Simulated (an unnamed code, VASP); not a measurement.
**RePd2: VASP beside the unnamed code**

```
CELL_PARAMETERS angstrom
5.21039 0.00000 0.00000
0.00000 5.21039 0.00000
0.00000 0.00000 3.35602
ATOMIC_POSITIONS crystal
Re 0.00000 0.00000 0.00000
Re 0.50000 0.50000 0.50000
Pd 0.30600 0.30600 0.00000
Pd 0.19400 0.80600 0.50000
Pd 0.69400 0.69400 0.00000
Pd 0.80600 0.19400 0.50000
```

Alike in both runs: task single point; functional PBE; k mesh 4 × 4 × 6; occupations gaussian, width 0.1 eV; no spin polarisation.

|  | VASP | unnamed code |
| --- | --- | --- |
| version | VASP 6.6.1 | unnamed code |
| potentials or method | VASP PAW PBE potentials, release 64 (Re, Pd) | scalar-relativistic, plane waves, PAW |
| plane-wave cutoff (eV) | 520 | 420 |
| valence electrons in the cell | 54 | 102 |

VASP gave:

| Item | Value |
| --- | --- |
| gap on the k mesh at the Fermi level (eV) | none |
| rms of the force components (eV/Å) | 1.971 |

Q: Estimate the unnamed code's values.

A: gap on the k mesh at the Fermi level (eV): none; rms of the force components (eV/Å): 2.096.

Atom by atom the forces differ by 0.125 eV/Å (rms over components). A gap of «none» marks a metal or a gap that the smearing closes. VASP's potentials hold 54 valence electrons a cell and the unnamed code's 102, so a difference there can come from the potentials and not from the codes.

Spin-orbit coupling is off throughout.

Cost of the runs:

- unnamed code: 8.8 s of wall time on 1 thread of an Intel Xeon Platinum 8259CL (Skylake/Cascade Lake), started by `dft run input.yaml --threads 1 --pin off --max-ram 2560MiB --backend cpu --events-out ev --progress --plain --runs-dir out`.

Each run was timed once on a shared host, so it is rough. A time includes anything else that the run computed. The unnamed code was a development build.
